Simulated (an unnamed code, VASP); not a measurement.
# BN in VASP and in the unnamed code

The input POSCAR:

```
BN
1.0
    2.5005826604      0.0000000000      0.0000000000
   -1.2502913302      2.1655681082      0.0000000000
    0.0000000000      0.0000000000      6.5236386365
B N
2 2
Direct
    0.3333333333      0.6666666667      0.2500000000
    0.6666666667      0.3333333333      0.7500000000
    0.3333333333      0.6666666667      0.7500000000
    0.6666666667      0.3333333333      0.2500000000
```

File INCAR.step1:

```
ALGO = Normal ; EDIFF = 1E-5
ENCUT = 520 ; GGA = PE
ISIF = 2 ; ISMEAR = 0
KPAR = 2 ; LASPH = True
LCHARG = False ; LREAL = False
LWAVE = True ; NBANDS = 16
NELM = 80 ; PREC = Accurate
SIGMA = 0.01
```

The input INCAR.step2:

```
AEXX = 1.0 ; AGGAC = 0.0
ALDAC = 0.0 ; ALGO = Normal
EDIFF = 1E-6 ; ENCUT = 520
GGA = PE ; ISIF = 2
ISMEAR = 0 ; ISTART = 1
KPAR = 2 ; LASPH = True
LCHARG = False ; LHFCALC = True
LREAL = False ; LWAVE = False
NBANDS = 16 ; NELM = 80
PREC = Accurate ; PRECFOCK = Normal
SIGMA = 0.01
```

The input KPOINTS:

```
k-points
0
Gamma
  9 9 4
```

Input for the unnamed code:

```yaml
crystal:
  lattice:
    - [2.5005826604, 0.0, 0.0]
    - [-1.2502913302, 2.1655681082, 0.0]
    - [0.0, 0.0, 6.5236386365]
  atoms:
    - { symbol: B, position: [0.3333333333, 0.6666666667, 0.25] }
    - { symbol: B, position: [0.6666666667, 0.3333333333, 0.75] }
    - { symbol: "N", position: [0.3333333333, 0.6666666667, 0.75] }
    - { symbol: "N", position: [0.6666666667, 0.3333333333, 0.25] }
kpoints:
  mp_grid: { grid: [9, 9, 4] }
  band_path:
    path:
      - [0.0, 0.0, 0.0]
      - [0.5, 0.0, 0.0]
      - [0.3333333333, 0.3333333333, 0.0]
      - [0.0, 0.0, 0.5]
      - [0.5, 0.0, 0.5]
      - [0.3333333333, 0.3333333333, 0.5]
      - [0.3, 0.3, 0.0]
    npoints: 1
hamiltonian:
  xc: hf
scf:
  occupations: { method: fixed }
  n_extra_bands: 5
output:
  forces: true
  stress: true
  eigenvalues: true
  write_density: true
  write_potential: true
  elf: true
  volumetric_format: npy
```

Alike in both runs: task single point; functional HF; k mesh 9 × 9 × 4; no spin polarisation.

|  | VASP | unnamed code |
| --- | --- | --- |
| version | VASP 6.6.1 | unnamed code |
| potentials or method | VASP PAW PBE potentials, release 64 (B, N) | plane waves, PAW |
| plane-wave cutoff (eV) | 520 | 420 |
| occupations | gaussian, width 0.01 eV | fixed |
| valence electrons in the cell | 16 | 16 |

|  | VASP | unnamed code | unnamed code less VASP |
| --- | --- | --- | --- |
| gap on the k mesh at the Fermi level (eV) | 13.44 | 13.43 | -0.013 |
| pressure (GPa) | -0.8 | -1.0 | -0.16 |
| traceless stress, the component that is largest in VASP (GPa) | 5.82 | 6.48 | +0.662 |

VASP's potentials were made for PBE, not for HF. The unnamed code's warnings: stress exchange threshold loose, stress scf threshold loose.

Cost of the runs:

|  | VASP | unnamed code |
| --- | --- | --- |
| wall time | not given | 63 s |
| run on | 2 cores (one MPI rank each) | 2 threads |
| processor | Intel Xeon Platinum 8375C (Ice Lake) | Arm Neoverse V1 |
| launch command | `mpirun -np 2 vasp_std > vasp.out` | `dft run input.yaml --threads 2 --pin off --max-ram 4608MiB --backend cpu --events-out ev --progress --plain --runs-dir out` |

Each run was timed once on a host shared with other jobs, which can slow it. A time includes anything else that the run computed. The unnamed code was a development build.
